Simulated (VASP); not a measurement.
# LiAg3 (Pm-3m) in VASP: relaxation of cell and atoms with LDA

Aim: the relaxation of cell and atoms of LiAg3 with LDA.

All numbers are computed with VASP 6.6.1; they aren't measurements. Logs are shortened: lines on timing, memory, paths and dates and some standing lists are left out, and cuts for length are marked.

## (1) The cell of the first run

It takes space group Pm-3m (No. 221, cubic). The conventional cell has a = 4.050 Å, b = 4.050 Å, c = 4.050 Å, α = 90.00°, β = 90.00°, γ = 90.00°. Within 3.8 Å of Li (site symmetry m-3m) lie 12 Ag at 2.86 Å. Ag (site symmetry 4/mmm) has 4 Li at 2.86 Å and 8 Ag at 2.86 Å within 3.8 Å.

## (2) Relaxation of cell and atoms, LDA

INCAR

```
PREC = Accurate
ENCUT = 750
EDIFF = 1E-7
ISMEAR = -1
SIGMA = 0.05
LREAL = False
LASPH = True
NELM = 120
ALGO = Normal
ISIF = 3
LWAVE = False
LCHARG = False
IBRION = 2
NSW = 80
EDIFFG = -0.01
GGA_COMPAT = False
NELMIN = 4
```

KPOINTS

```
Automatic mesh
0
Gamma
  4 4 4
```

POSCAR

```
LiAg3
1.0
    4.0500000000      0.0000000000      0.0000000000
    0.0000000000      4.0500000000      0.0000000000
    0.0000000000      0.0000000000      4.0500000000
Li Ag
1 3
Direct
    0.0000000000      0.0000000000      0.0000000000
    0.0000000000      0.5000000000      0.5000000000
    0.5000000000      0.0000000000      0.5000000000
    0.5000000000      0.5000000000      0.0000000000
```

Potentials or basis: VASP PAW LDA potentials, release 64 (Li_sv, Ag).

Launch:

```console
cat potpaw_LDA.64/Li_sv/POTCAR potpaw_LDA.64/Ag/POTCAR > POTCAR
mpirun -np 1 vasp_std > vasp.out
```

OUTCAR:

```text
PREC = Accurate
   ENCUT = 750
   EDIFF = 1E-7
   ISMEAR = -1
   LREAL = False
   LASPH = True
   NELM = 120
   ISIF = 3
   IBRION = 2
   NSW = 80
   EDIFFG = -0.01
   NELMIN = 4

 ion  position               nearest neighbor table
   1  0.000  0.000  0.000-   2 2.86   3 2.86   4 2.86   2 2.86   3 2.86   2 2.86   4 2.86   2 2.86
                             3 2.86   4 2.86   3 2.86   4 2.86
   2  0.000  0.500  0.500-   1 2.86   3 2.86   4 2.86   1 2.86   4 2.86   1 2.86   3 2.86   1 2.86
                             3 2.86   4 2.86   4 2.86   3 2.86
   3  0.500  0.000  0.500-   1 2.86   2 2.86   4 2.86   1 2.86   4 2.86   2 2.86   4 2.86   4 2.86
                             1 2.86   2 2.86   1 2.86   2 2.86
   4  0.500  0.500  0.000-   1 2.86   2 2.86   3 2.86   2 2.86   3 2.86   1 2.86   3 2.86   3 2.86
                             1 2.86   2 2.86   2 2.86   1 2.86

  LATTYP: Found a simple cubic cell.
 ALAT       =     4.0500000000

  Lattice vectors:

 A1 = (   4.0500000000,   0.0000000000,   0.0000000000)
 A2 = (   0.0000000000,   4.0500000000,   0.0000000000)
 A3 = (   0.0000000000,   0.0000000000,   4.0500000000)

Analysis of symmetry for initial positions (statically):
=====================================================================
 Subroutine PRICEL returns:
 Original cell was already a primitive cell.

 Routine SETGRP: Setting up the symmetry group for a
 simple cubic supercell.

 Subroutine GETGRP returns: Found 48 space group operations
 (whereof 48 operations were pure point group operations)
 out of a pool of 48 trial point group operations.

The static configuration has the point symmetry O_h .

Analysis of symmetry for dynamics (positions and initial velocities):
=====================================================================
 Subroutine PRICEL returns:
 Original cell was already a primitive cell.

 Routine SETGRP: Setting up the symmetry group for a
 simple cubic supercell.

 Subroutine GETGRP returns: Found 48 space group operations
 (whereof 48 operations were pure point group operations)
 out of a pool of 48 trial point group operations.

The dynamic configuration has the point symmetry O_h .

 Subroutine INISYM returns: Found 48 space group operations
 (whereof 48 operations are pure point group operations),
 and found     1 'primitive' translations

----------------------------------------------------------------------------------------

                                     Primitive cell

  volume of cell :      66.4301

  direct lattice vectors                    reciprocal lattice vectors
     4.050000000  0.000000000  0.000000000     0.246913580  0.000000000  0.000000000
     0.000000000  4.050000000  0.000000000     0.000000000  0.246913580  0.000000000
     0.000000000  0.000000000  4.050000000     0.000000000  0.000000000  0.246913580

  length of vectors
     4.050000000  4.050000000  4.050000000     0.246913580  0.246913580  0.246913580

  position of ions in fractional coordinates (direct lattice)
     0.000000000  0.000000000  0.000000000
     0.000000000  0.500000000  0.500000000
     0.500000000  0.000000000  0.500000000
     0.500000000  0.500000000  0.000000000

  ion indices of the primitive-cell ions
   primitive index   ion index
                 1           1
                 2           2
                 3           3
                 4           4

----------------------------------------------------------------------------------------

 KPOINTS: Automatic mesh

Automatic generation of k-mesh.
 Grid dimensions read from file:
 generate k-points for:    4    4    4

 Generating k-lattice:

  Cartesian coordinates                     Fractional coordinates (reciprocal lattice)
     0.061728395  0.000000000  0.000000000     0.250000000  0.000000000  0.000000000
     0.000000000  0.061728395  0.000000000     0.000000000  0.250000000  0.000000000
     0.000000000  0.000000000  0.061728395     0.000000000  0.000000000  0.250000000

  Length of vectors
     0.061728395  0.061728395  0.061728395

  Shift w.r.t. Gamma in fractional coordinates (k-lattice)
     0.000000000  0.000000000  0.000000000

 Subroutine IBZKPT returns following result:
 ===========================================

 Found     10 irreducible k-points:

 Following reciprocal coordinates:
            Coordinates               Weight
  0.000000  0.000000  0.000000      1.000000
  0.250000  0.000000  0.000000      6.000000
  0.500000  0.000000  0.000000      3.000000
  0.250000  0.250000  0.000000     12.000000
  0.500000  0.250000  0.000000     12.000000
  0.500000  0.500000  0.000000      3.000000
  0.250000  0.250000  0.250000      8.000000
  0.500000  0.250000  0.250000     12.000000
  0.500000  0.500000  0.250000      6.000000
  0.500000  0.500000  0.500000      1.000000
   k-points           NKPTS =     10   k-points in BZ     NKDIM =     10   number of bands    NBANDS=     22
   number of dos      NEDOS =    301   number of ions     NIONS =      4
   total plane-waves  NPLWV =  46656
   dimension x,y,z NGX =    36 NGY =   36 NGZ =   36
   dimension x,y,z NGXF=    72 NGYF=   72 NGZF=   72
   ions per type =               1   3
   NGX,Y,Z   is equivalent  to a cutoff of  14.78, 14.78, 14.78 a.u.
   NGXF,Y,Z  is equivalent  to a cutoff of  29.55, 29.55, 29.55 a.u.
 SYSTEM =  unknown system
   PREC   = accura    normal or accurate (medium, high low for compatibility)
   ISTART =      0    job   : 0-new  1-cont  2-samecut
   ICHARG =      2    charge: 1-file 2-atom 10-const
   ISPIN  =      1    spin polarized calculation?
   LNONCOLLINEAR =      F non collinear calculations
   LSORBIT =      F    spin-orbit coupling
   LASPH  =      T    aspherical Exc in radial PAW
   ENCUT  =  750.0 eV  55.12 Ry    7.42 a.u.   9.04  9.04  9.04*2*pi/ulx,y,z
   NELM   =    120;   NELMIN=  4; NELMDL= -5     # of ELM steps
   EDIFF  = 0.1E-06   stopping-criterion for ELM
   LREAL  =      F    real-space projection
   EDIFFG = -.1E-01   stopping-criterion for IOM
   NSW    =     80    number of steps for IOM
   IBRION =      2    ionic relax: 0-MD 1-quasi-New 2-CG
   NFREE  =      1    steps in history (QN), initial steepest desc. (CG)
   ISIF   =      3    stress and relaxation
   ISYM   =      2    0-nonsym 1-usesym 2-fastsym
   POTIM  = 0.5000    time-step for ionic-motion
   TEBEG  =    0.0;   TEEND  =   0.0 temperature during run
   PSTRESS=    0.0 pullay stress
   NELECT =      36.0000    total number of electrons
   NUPDOWN=      -1.0000    fix difference up-down
   EMIN   =  10.00;   EMAX   =-10.00  energy-range for DOS
   EFERMI =   0.00;   METHOD = LEGACY
   ISMEAR =    -1;   SIGMA  =   0.05  broadening in eV -4-tet -1-fermi 0-gaus
   EFERMI_NEDOS =   21; number of points for ismear=-14 and -15
   IALGO  =     38    algorithm
   IMIX   =      4    mixing-type and parameters
     AMIX     =   0.40;   BMIX     =  1.00
     AMIX_MAG =   1.60;   BMIX_MAG =  1.00
  volume/ion in A,a.u.               =      16.61       112.07
  Fermi-wavevector in a.u.,A,eV,Ry     =   1.334711  2.522238 24.238153  1.781454
  Thomas-Fermi vector in A             =   2.463472
   LORBIT       =      0    0 simple, 1 ext, 2 COOP (PROOUT), +10 PAW based schemes
   GGA     = CA    functional components
   LHFCALC =     F    Hartree Fock is set to
   AEXX    =    0.0000 exact exchange contribution
   IVDW    =     0    specifies the selected vdW correction
   LEPSILON=     F    determine dielectric tensor
   LRPA    =     F    only Hartree local field effects (RPA)
 conjugate gradient relaxation of ions
 non-spin polarized calculation
  energy-cutoff  :      750.00
  volume of cell :       66.43
 maximum number of plane-waves:      3136
   NGX = 19   NGY = 19   NGZ = 19

--------------------------------------- Ionic step        1  -------------------------------------------

 number of electron      35.9999997 magnetization

 Free energy of the ion-electron system (eV)
  ---------------------------------------------------
  ext. energy  EPLUGINS =         0.00000000
  ---------------------------------------------------
  free energy    TOTEN  =       -13.79690542 eV

  energy without entropy =      -13.78274410  energy(sigma->0) =      -13.78982476

------------------------ aborting loop because EDIFF is reached ----------------------------------------

  FORCE on cell =-STRESS in cart. coord.  units (eV):
  Direction    XX          YY          ZZ          XY          YZ          ZX
  --------------------------------------------------------------------------------------
  -------------------------------------------------------------------------------------
  Total       -2.9444794     -2.9444794     -2.9444794      0.0000000      0.0000000      0.0000000
  in kB      -71.0156446    -71.0156446    -71.0156446      0.0000000      0.0000000      0.0000000
  external PRESSURE =     -71.0156446 kB  Pullay stress =       0.0000000 kB

 VOLUME and BASIS-vectors are now :
 -----------------------------------------------------------------------------
  energy-cutoff  :      750.00
  volume of cell :       66.43
      direct lattice vectors                 reciprocal lattice vectors
     4.050000000  0.000000000  0.000000000     0.246913580  0.000000000  0.000000000
     0.000000000  4.050000000  0.000000000     0.000000000  0.246913580  0.000000000
     0.000000000  0.000000000  4.050000000     0.000000000  0.000000000  0.246913580
[... 39 lines left out ...]
 POSITION                                       TOTAL-FORCE (eV/Angst)
 -----------------------------------------------------------------------------------
      0.00000      0.00000      0.00000        -0.000000      0.000000      0.000000
      0.00000      1.95309      1.95309         0.000000      0.000000      0.000000
      1.95309      0.00000      1.95309        -0.000000      0.000000      0.000000
      1.95309      1.95309     -0.00000        -0.000000      0.000000      0.000000
 -----------------------------------------------------------------------------------
    total drift:                                0.000000      0.000000      0.000000

  FREE ENERGIE OF THE ION-ELECTRON SYSTEM (eV)
  ---------------------------------------------------
  free  energy   TOTEN  =       -13.9240137693 eV

  energy  without entropy=      -13.9152906474  energy(sigma->0) =      -13.91965221

--------------------------------------- Ionic step        3  -------------------------------------------

 number of electron      35.9999998 magnetization

 Free energy of the ion-electron system (eV)
  ---------------------------------------------------
  ext. energy  EPLUGINS =         0.00000000
  ---------------------------------------------------
  free energy    TOTEN  =       -13.93283736 eV

  energy without entropy =      -13.92337651  energy(sigma->0) =      -13.92810694

 E-fermi :   7.6990     XC(G=0): -12.0170

 val. band max:        7.5919399881   @ k =   0.5000   0.5000   0.0000
 cond. band min:       7.8197315911   @ k =   0.2500   0.2500   0.0000
 fundamental gap:      0.2277916030
 Fermi energy:         7.6990440023

 k-point     1 :       0.0000    0.0000    0.0000
  band No.  band energies     occupation
      1     -37.0592      2.00000
      2      -0.2429      2.00000
      3       0.8575      2.00000
      4       1.1945      2.00000
      5       1.1945      2.00000
      6       1.1945      2.00000
[... 14 lines left out ...]
     21      14.2468      0.00000
     22      14.2468      0.00000
[... 245 lines left out ...]
 POSITION                                       TOTAL-FORCE (eV/Angst)
 -----------------------------------------------------------------------------------
      0.00000      0.00000      0.00000        -0.000000      0.000000      0.000000
      0.00000      1.96667      1.96667         0.000000      0.000000      0.000000
      1.96667      0.00000      1.96667        -0.000000      0.000000      0.000000
      1.96667      1.96667     -0.00000        -0.000000      0.000000      0.000000
 -----------------------------------------------------------------------------------
    total drift:                                0.000000      0.000000      0.000000

  FREE ENERGIE OF THE ION-ELECTRON SYSTEM (eV)
  ---------------------------------------------------
  free  energy   TOTEN  =       -13.9328373630 eV

  energy  without entropy=      -13.9233765111  energy(sigma->0) =      -13.92810694

 reached required accuracy - stopping structural energy minimisation
```

Wall time 97 s (1 thread of Intel Xeon (Emerald Rapids), shared host); peak memory 0.19 GiB.

Results:

```
Free energy                           : -13.9328 eV
Relaxed volume                        : 15.21 Å³/atom
Relaxed cell                          : a = 3.933 Å, b = 3.933 Å, c = 3.933 Å, α = 90.00°, β = 90.00°, γ = 90.00°
Space group after relaxing (to 0.1 Å) : Pm-3m (No. 221)
Energy gained by relaxing             : 34.0 meV/atom
Ionic steps                           : 3
Pressure after relaxing               : 0.0 GPa
Band gap on the k mesh                : zero (bands 18 and 19 overlap by 2.06 eV)
```

Step by step:
```tsv
step	energy change (eV)	largest force (eV/Å)	pressure (GPa)	volume (Å³)
1	0.0000	0.0000	-7.10	66.43
2	-0.1271	0.0000	2.29	59.60
3	-0.1359	0.0000	0.01	60.85
```

Final structure:
```yaml
crystal:
  lattice:
    - [3.93334, 0.00000, 0.00000]
    - [0.00000, 3.93334, 0.00000]
    - [0.00000, 0.00000, 3.93334]
  atoms:
    - { symbol: Li, position: [0.00000, 0.00000, 0.00000] }
    - { symbol: Ag, position: [0.00000, 0.50000, 0.50000] }
    - { symbol: Ag, position: [0.50000, 0.00000, 0.50000] }
    - { symbol: Ag, position: [0.50000, 0.50000, 0.00000] }
```

Levels at points of the mesh, in eV from the Fermi level:
```tsv
k point	band 16	band 17	band 18	band 19	band 20	band 21
(0.00, 0.00, 0.00)	-2.82	-2.82	1.49	1.49	1.49	6.55
(0.50, 0.00, 0.00)	-3.80	-3.57	-2.82	5.44	5.44	5.91
(0.50, 0.50, 0.00)	-3.93	-2.32	-0.43	-0.43	-0.11	8.50
(0.50, 0.50, 0.50)	-3.07	-0.72	-0.57	-0.57	-0.57	3.28
```

Caveat: the k points lie up to 0.40 Å⁻¹ apart in the final cell, too coarse for converged energies and pressures of a metal.

The gap in the log of VASP goes by the Fermi energy; the results here count the filled bands.